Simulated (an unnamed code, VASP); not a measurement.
Two plane-wave programs on W

```xyz
1
Lattice="-1.5973 1.5973 1.5174 1.5973 -1.5973 1.5174 1.5973 1.5973 -1.5174" Properties=species:S:1:pos:R:3 pbc="T T T"
W     0.0000    0.0000    0.0000
```

Change from the starting cell: strain +0.000 along x and y, -0.050 along z, atoms carried along.

Alike in both runs: task single point; functional PBEsol; k mesh 20 × 20 × 20; occupations gaussian, width 0.15 eV; no spin polarisation.

```csv
,VASP,unnamed code
version,VASP 6.6.1,unnamed code
potentials or method,"VASP PAW PBE potentials, release 64 (W_sv)","scalar-relativistic, plane waves, PAW"
plane-wave cutoff (eV),520,420
valence electrons in the cell,14,14
```

VASP gave:

| Property | Result |
| --- | --- |
| gap on the k mesh at the Fermi level (eV) | none |
| pressure (GPa) | 5.5 |
| traceless stress, the component that is largest in VASP (GPa) | 12.73 |

**Question.** What did the unnamed code give for the same quantities?

**Answer.** gap on the k mesh at the Fermi level (eV): none; pressure (GPa): 4.8; traceless stress, the component that is largest in VASP (GPa): 12.72.

VASP's potentials were made for PBE, not for PBEsol. A gap of «none» marks a metal or a gap that the smearing closes.

Neither program's run includes spin-orbit coupling.

Cost of the runs:

- unnamed code: 3.6 s of wall time on 1 thread of an Intel Xeon Platinum 8488C (Sapphire Rapids), started by `dft run input.yaml --threads 1 --pin off --max-ram 2560MiB --backend cpu --events-out ev --progress --plain --runs-dir out`.

Each run was timed once on a shared host, so it is rough. A time includes anything else that the run computed. The unnamed code was a development build. These times show the scale of the cost.
